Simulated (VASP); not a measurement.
# MoS2 in VASP: a series of runs

Runs on MoS2. Level: r2SCAN. Tasks: single point.

Program: VASP 6.6.1. These are calculated values, not measurements. Logs are shortened: lines on timing, memory, paths and dates and some standing lists are left out, and cuts for length are marked.

## Step 1: The cell of the first run

The cell holds a slab with vacuum, 3 atoms: a = 3.248 Å, b = 3.200 Å, c = 30.573 Å, α = 90.00°, β = 90.00°, γ = 120.49°.

## Step 2: Single point, r2SCAN (uniaxial x strain +2.0%)

Input file POSCAR:

```
MoS2
1.0
    3.2475473111      0.0000000000      0.0000000000
   -1.6237736555      2.7573122269      0.0000000000
    0.0000000000      0.0000000000     30.5725179208
Mo S
1 2
Direct
    0.3326505390      0.6653010781      0.2943820337
    0.6670080638      0.3340161276      0.3448273977
    0.6670080638      0.3340161276      0.2439366697
```

Input file INCAR.step1:

```
  PREC = Accurate
  ENCUT = 520
  ISMEAR = 0
  SIGMA = 0.01
  LREAL = False
  LASPH = True
  NELM = 80
  LDIPOL = True
  IDIPOL = 3
  DIPOL = 0.5 0.5 0.294
  NBANDS = 20
  GGA = PE
  ALGO = Normal
  EDIFF = 1E-4
  LWAVE = True
  LCHARG = False
```

Input file INCAR.step2:

```
  PREC = Accurate
  ENCUT = 520
  EDIFF = 1E-6
  ISMEAR = 0
  SIGMA = 0.01
  LREAL = False
  LASPH = True
  NELM = 80
  ALGO = Normal
  ISIF = 2
  LWAVE = False
  LCHARG = False
  LDIPOL = True
  IDIPOL = 3
  DIPOL = 0.5 0.5 0.294
  METAGGA = R2SCAN
  LMIXTAU = True
  NBANDS = 20
  ISTART = 1
```

Input file KPOINTS:

```
regular mesh
0
Gamma
  12 12 1
```

Potentials or basis: VASP PAW PBE potentials, release 64 (Mo_sv, S).

Started as:

```bash
$ cat potpaw_PBE.64/Mo_sv/POTCAR potpaw_PBE.64/S/POTCAR > POTCAR
$ cp INCAR.step1 INCAR
$ mpirun -np 1 vasp_std > vasp.out
$ cp INCAR.step2 INCAR
$ mpirun -np 1 vasp_std > vasp.out
```

OUTCAR:

```text
PREC = Accurate
   ENCUT = 520
   EDIFF = 1E-6
   ISMEAR = 0
   LREAL = False
   LASPH = True
   NELM = 80
   ISIF = 2
   METAGGA = R2SCAN
   ISTART = 1

 ion  position               nearest neighbor table
   1  0.333  0.665  0.294-   2 2.40   3 2.40   2 2.42   3 2.42   2 2.42   3 2.42
   2  0.667  0.334  0.345-   1 2.40   1 2.42   1 2.42
   3  0.667  0.334  0.244-   1 2.40   1 2.42   1 2.42

  Warning from LATTYP: Monoclinic adjustment (A1->A3, A2->A1, A3->A2)!
  LATTYP: Found a base centered orthorhombic cell.
 ALAT       =     3.2475473111
 B/A-ratio  =     1.6980890270
 C/A-ratio  =     9.4140331124

  Lattice vectors:

 A1 = (   1.6237736555,  -2.7573122269,   0.0000000000)
 A2 = (   1.6237736556,   2.7573122269,   0.0000000000)
 A3 = (   0.0000000000,   0.0000000000,  30.5725179208)

Analysis of symmetry for initial positions (statically):
=====================================================================
 Subroutine PRICEL returns:
 Original cell was already a primitive cell.

 Routine SETGRP: Setting up the symmetry group for a
 base centered orthorhombic supercell.

 Subroutine GETGRP returns: Found  4 space group operations
 (whereof  2 operations were pure point group operations)
 out of a pool of  8 trial point group operations.

The static configuration has the point symmetry C_1h.
 The point group associated with its full space group is C_2v.

Analysis of symmetry for dynamics (positions and initial velocities):
=====================================================================
 Subroutine PRICEL returns:
 Original cell was already a primitive cell.

 Routine SETGRP: Setting up the symmetry group for a
 base centered orthorhombic supercell.

 Subroutine GETGRP returns: Found  4 space group operations
 (whereof  2 operations were pure point group operations)
 out of a pool of  8 trial point group operations.

The dynamic configuration has the point symmetry C_1h.
 The point group associated with its full space group is C_2v.

 Subroutine INISYM returns: Found  4 space group operations
 (whereof  2 operations are pure point group operations),
 and found     1 'primitive' translations

----------------------------------------------------------------------------------------

                                     Primitive cell

  volume of cell :     273.7617

  direct lattice vectors                    reciprocal lattice vectors
     3.247547311  0.000000000  0.000000000     0.307924690  0.181336011  0.000000000
    -1.623773655  2.757312227  0.000000000     0.000000000  0.362672022  0.000000000
     0.000000000  0.000000000 30.572517921     0.000000000  0.000000000  0.032709115

  length of vectors
     3.247547311  3.199908061 30.572517921     0.357351877  0.362672022  0.032709115

  position of ions in fractional coordinates (direct lattice)
     0.332650539  0.665301078  0.294382034
     0.667008064  0.334016128  0.344827398
     0.667008064  0.334016128  0.243936670

  ion indices of the primitive-cell ions
   primitive index   ion index
                 1           1
                 2           2
                 3           3

----------------------------------------------------------------------------------------

 KPOINTS: regular mesh

Automatic generation of k-mesh.
 Grid dimensions read from file:
 generate k-points for:   12   12    1

 Generating k-lattice:

  Cartesian coordinates                     Fractional coordinates (reciprocal lattice)
     0.025660391  0.015111334  0.000000000     0.083333333  0.000000000  0.000000000
     0.000000000  0.030222668  0.000000000     0.000000000  0.083333333  0.000000000
     0.000000000  0.000000000  0.032709115     0.000000000  0.000000000  1.000000000

  Length of vectors
     0.029779323  0.030222668  0.032709115

  Shift w.r.t. Gamma in fractional coordinates (k-lattice)
     0.000000000  0.000000000  0.000000000

 Subroutine IBZKPT returns following result:
 ===========================================

 Found     43 irreducible k-points:

 Following reciprocal coordinates:
            Coordinates               Weight
  0.000000  0.000000  0.000000      1.000000
  0.083333  0.000000  0.000000      4.000000
  0.166667  0.000000  0.000000      4.000000
  0.250000  0.000000  0.000000      4.000000
  0.333333  0.000000  0.000000      4.000000
  0.416667  0.000000  0.000000      4.000000
[... 16 lines left out ...]
  0.333333  0.166667  0.000000      4.000000
  0.416667  0.166667  0.000000      4.000000
 [... further k-points ...]
   k-points           NKPTS =     43   k-points in BZ     NKDIM =     43   number of bands    NBANDS=     20
   number of dos      NEDOS =    301   number of ions     NIONS =      3
   total plane-waves  NPLWV = 138240
   dimension x,y,z NGX =    24 NGY =   24 NGZ =  240
   dimension x,y,z NGXF=    48 NGYF=   48 NGZF=  480
   ions per type =               1   2
   NGX,Y,Z   is equivalent  to a cutoff of  12.29, 12.47, 13.05 a.u.
   NGXF,Y,Z  is equivalent  to a cutoff of  24.57, 24.94, 26.10 a.u.
 SYSTEM =  unknown system
   PREC   = accura    normal or accurate (medium, high low for compatibility)
   ISTART =      1    job   : 0-new  1-cont  2-samecut
   ICHARG =      0    charge: 1-file 2-atom 10-const
   ISPIN  =      1    spin polarized calculation?
   LNONCOLLINEAR =      F non collinear calculations
   LSORBIT =      F    spin-orbit coupling
   LASPH  =      T    aspherical Exc in radial PAW
   ENCUT  =  520.0 eV  38.22 Ry    6.18 a.u.   6.04  5.95 56.84*2*pi/ulx,y,z
   NELM   =     80;   NELMIN=  2; NELMDL=  0     # of ELM steps
   EDIFF  = 0.1E-05   stopping-criterion for ELM
   LREAL  =      F    real-space projection
   EDIFFG = 0.1E-04   stopping-criterion for IOM
   NSW    =      0    number of steps for IOM
   IBRION =     -1    ionic relax: 0-MD 1-quasi-New 2-CG
   NFREE  =      0    steps in history (QN), initial steepest desc. (CG)
   ISIF   =      2    stress and relaxation
   ISYM   =      2    0-nonsym 1-usesym 2-fastsym
   POTIM  = 0.5000    time-step for ionic-motion
   TEBEG  =    0.0;   TEEND  =   0.0 temperature during run
   PSTRESS=    0.0 pullay stress
   NELECT =      26.0000    total number of electrons
   NUPDOWN=      -1.0000    fix difference up-down
   EMIN   =  10.00;   EMAX   =-10.00  energy-range for DOS
   EFERMI =   0.00;   METHOD = LEGACY
   ISMEAR =     0;   SIGMA  =   0.01  broadening in eV -4-tet -1-fermi 0-gaus
   EFERMI_NEDOS =   21; number of points for ismear=-14 and -15
   IALGO  =     38    algorithm
   IMIX   =      4    mixing-type and parameters
     AMIX     =   0.40;   BMIX     =  1.00
     AMIX_MAG =   1.60;   BMIX_MAG =  1.00
  volume/ion in A,a.u.               =      91.25       615.81
  Fermi-wavevector in a.u.,A,eV,Ry     =   0.746922  1.411477  7.590581  0.557892
  Thomas-Fermi vector in A             =   1.842856
   LORBIT       =      0    0 simple, 1 ext, 2 COOP (PROOUT), +10 PAW based schemes
   METAGGA = R2SCAN    functional components
   LHFCALC =     F    Hartree Fock is set to
   AEXX    =    0.0000 exact exchange contribution
   IVDW    =     0    specifies the selected vdW correction
   LEPSILON=     F    determine dielectric tensor
   LRPA    =     F    only Hartree local field effects (RPA)
 non-spin polarized calculation
 Gauss-broadening in eV      SIGMA  =   0.01
  energy-cutoff  :      520.00
  volume of cell :      273.76
 maximum number of plane-waves:      7438
   NGX = 13   NGY = 11   NGZ =113

 dipolmoment           0.000000      0.000000     -0.000000 electrons x Angstroem

 number of electron      26.0000001 magnetization

 dipolmoment           0.000000      0.000000      0.000000 electrons x Angstroem

 Free energy of the ion-electron system (eV)
  ---------------------------------------------------
  ext. energy  EPLUGINS =         0.00000000
  ---------------------------------------------------
  free energy    TOTEN  =       -44.98697172 eV

  energy without entropy =      -44.98697172  energy(sigma->0) =      -44.98697172

 E-fermi :  -3.3392     XC(G=0):  -2.4927

 val. band max:       -3.4933616502   @ k =   0.0000   0.0000   0.0000
 cond. band min:      -2.0418298231   @ k =   0.3333   0.3333   0.0000
 fundamental gap:      1.4515318271
 Fermi energy:        -3.3391669024

 k-point     1 :       0.0000    0.0000    0.0000
  band No.  band energies     occupation
      1     -66.4931      2.00000
      2     -39.8840      2.00000
      3     -39.7278      2.00000
      4     -39.6982      2.00000
      5     -18.3542      2.00000
      6     -16.9370      2.00000
[... 12 lines left out ...]
     19       2.5271      0.00000
     20       2.6577      0.00000

 k-point     2 :       0.0833    0.0000    0.0000
  band No.  band energies     occupation
      1     -66.4907      2.00000
      2     -39.8792      2.00000
      3     -39.7486      2.00000
      4     -39.7073      2.00000
      5     -18.2530      2.00000
      6     -16.8995      2.00000
[... 12 lines left out ...]
     19       2.6595      0.00000
     20       2.8198      0.00000

 k-point     3 :       0.1667    0.0000    0.0000
  band No.  band energies     occupation
      1     -66.4843      2.00000
      2     -39.8659      2.00000
      3     -39.8121      2.00000
      4     -39.7248      2.00000
      5     -17.9660      2.00000
      6     -16.7935      2.00000
[... 12 lines left out ...]
     19       3.0517      0.00000
     20       3.2281      0.00000

 k-point     4 :       0.2500    0.0000    0.0000
  band No.  band energies     occupation
      1     -66.4755      2.00000
      2     -39.9008      2.00000
      3     -39.8477      2.00000
      4     -39.7455      2.00000
      5     -17.5440      2.00000
      6     -16.6394      2.00000
[... 429 lines left out ...]
 k-point    23 :       0.3333    0.1667    0.0000
  band No.  band energies     occupation
      1     -66.4569      2.00000
      2     -40.0338      2.00000
      3     -39.8365      2.00000
      4     -39.8099      2.00000
      5     -16.5401      2.00000
      6     -16.2553      2.00000
[... 12 lines left out ...]
     19       5.6291      0.00000
     20       5.6309      0.00000

 k-point    24 :       0.4167    0.1667    0.0000
  band No.  band energies     occupation
      1     -66.4553      2.00000
      2     -40.0466      2.00000
      3     -39.8450      2.00000
      4     -39.8062      2.00000
      5     -16.4180      2.00000
      6     -16.2152      2.00000
[... 12 lines left out ...]
     19       6.0291      0.00000
     20       6.1077      0.00000

 [... further k-points ...]

------------------------ aborting loop because EDIFF is reached ----------------------------------------

 vacuum level on the upper side and lower side of the slab       (xc-potential included)         0.003         0.002

  FORCE on cell =-STRESS in cart. coord.  units (eV):
  Direction    XX          YY          ZZ          XY          YZ          ZX
  --------------------------------------------------------------------------------------
  -------------------------------------------------------------------------------------
  Total       -1.4469134     -0.3919163     -0.0051448     -0.0000000      0.0000000      0.0000000
  in kB       -8.4679928     -2.2936718     -0.0301095     -0.0000000      0.0000000      0.0000000
  external PRESSURE =      -3.5972580 kB  Pullay stress =       0.0000000 kB

 VOLUME and BASIS-vectors are now :
 -----------------------------------------------------------------------------
  energy-cutoff  :      520.00
  volume of cell :      273.76
      direct lattice vectors                 reciprocal lattice vectors
     3.247547311  0.000000000  0.000000000     0.307924690  0.181336011  0.000000000
    -1.623773655  2.757312227  0.000000000     0.000000000  0.362672022  0.000000000
     0.000000000  0.000000000 30.572517921     0.000000000  0.000000000  0.032709115

 POSITION                                       TOTAL-FORCE (eV/Angst)
 -----------------------------------------------------------------------------------
     -0.00000      1.83444      9.00000         0.000000      0.000555      0.000000
      1.62377      0.92099     10.54224        -0.000000     -0.000278      0.003796
      1.62377      0.92099      7.45776        -0.000000     -0.000278     -0.003796
 -----------------------------------------------------------------------------------
    total drift:                                0.000001     -0.000226      0.000002

  FREE ENERGIE OF THE ION-ELECTRON SYSTEM (eV)
  ---------------------------------------------------
  free  energy   TOTEN  =       -44.9869717177 eV

  energy  without entropy=      -44.9869717177  energy(sigma->0) =      -44.98697172

 vacuum level on the upper side and lower side of the slab         2.528         2.528
```

It took 27 min on 1 thread of Oxide Virtual Turin-like, shared host; peak memory 0.49 GiB.

What came out:

* Free energy: -44.9870 eV
* Largest force: 0.004 eV/Å
* Band gap on the k mesh: 1.45 eV (least direct gap 1.66 eV)

Forces in eV/Å, atoms in the order of the input:
```
Mo   0.000  0.001  0.000
S    0.000  0.000  0.004
S    0.000  0.000 -0.004
```

Caveat: the cell differs from its parent crystal (uniaxial x strain +2.0%); the PAW data sets were made with another functional, which shifts forces and pressure a little.

(Continued in part 2 of 2.)
